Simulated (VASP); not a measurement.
Input of a VASP 6.6.1 run:

The input INCAR:

```
PREC = Accurate
ENCUT = 520
EDIFF = 1E-6
ISMEAR = -1
SIGMA = 0.08
LREAL = F
LASPH = T
NELM = 60
ALGO = Normal
ISIF = 2
LWAVE = F
LCHARG = T
GGA = PE
LELF = T
LVHAR = T
NBANDS = 16
```

The input KPOINTS:

```
Automatic mesh
0
Gamma
  15 15 8
```

Contents of POSCAR:

```
Co
1.0
    2.5831254873      0.0000000000      0.0000000000
   -1.2915627436      2.2370522931      0.0000000000
    0.0000000000      0.0000000000      4.2197213561
Co
2
Direct
    0.6666666667      0.3333333333      0.2598610000
    0.3333333333      0.6666666667      0.7401390000
```

Potentials or basis: VASP PAW PBE potentials, release 64 (Co).

Command:

```bash
$ cat potpaw_PBE.64/Co/POTCAR > POTCAR
$ mpirun -np 1 vasp_std > vasp.out
```

Q: Predict the band gap on the k mesh.

A: Zero (band 9 reaches 8.78 eV, above the bottom of band 10 at 7.62 eV).

Q: Estimate the largest force.

A: 0.276 eV/Å.

Stress tensor (GPa, compression positive):
```
-26.34   0.00   0.00
  0.00 -26.34   0.00
  0.00   0.00 -28.63
```

Caveat: the run has no spin polarisation. Spin polarisation is off, so any magnetic state and its effect on volume and gap are missing.

Time and hardware: the PBE single point behind this (2 atoms in its input) needed 33 s of wall time on one MPI rank of Intel Xeon 6975P-C (Granite Rapids). The host was shared with other jobs, which can slow a run.
